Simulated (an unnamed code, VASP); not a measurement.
## One calculation of Co, two programs

```xyz
2
Lattice="2.4937 0.0000 0.0000 -1.2469 2.1596 0.0000 0.0000 0.0000 4.0301" Properties=species:S:1:pos:R:3 pbc="T T T"
Co    0.0000    1.4397    1.0075
Co    1.2469    0.7199    3.0226
```

Alike in both runs: task single point; functional PBE; k mesh 20 × 20 × 12; occupations gaussian, width 0.05 eV; collinear spin.

|  | VASP | unnamed code |
| --- | --- | --- |
| version | VASP 6.6.1 | unnamed code |
| potentials or method | VASP PAW PBE potentials, release 64 (Co) | scalar-relativistic, plane waves, PAW |
| plane-wave cutoff (eV) | 520 | 420 |
| valence electrons in the cell | 18 | 34 |

The unnamed code gave:

| Property | Result |
| --- | --- |
| gap on the k mesh at the Fermi level (eV) | none |
| pressure (GPa) | -6.7 |
| traceless stress, the component that is largest in VASP (GPa) | 0.26 |
| net moment per atom (μB) | 0.00 |
| size of the moment on the site where the two differ most (μB) | 0.93 |

**Question.** What did VASP give for the same quantities?

**Answer.** gap on the k mesh at the Fermi level (eV): none; pressure (GPa): -7.2; traceless stress, the component that is largest in VASP (GPa): 0.20; net moment per atom (μB): 0.00; size of the moment on the site where the two differ most (μB): 0.93.

Site moments also hang on the region over which each program counts them. A gap of «none» marks a metal or a gap that the smearing closes. VASP's potentials hold 18 valence electrons a cell and the unnamed code's 34, so a difference there can come from the potentials and not from the codes. The unnamed code's warnings: negative dielectric reading.

Time and hardware:

|  | VASP | unnamed code |
| --- | --- | --- |
| wall time | not given | 101 s |
| run on | 1 core | 1 thread |
| processor | Intel Xeon Platinum 8488C (Sapphire Rapids) | Intel Xeon Platinum 8488C (Sapphire Rapids) |
| launch command | `mpirun -np 1 vasp_std > vasp.out` | `dft run input.yaml --threads 1 --pin off --max-ram 2560MiB --backend cpu --events-out ev --progress --plain --runs-dir out` |

Each run was timed once on a host shared with other jobs, which can slow it. A run may also have computed things that aren't shown. The unnamed code was a development build. These times show the scale of the cost.
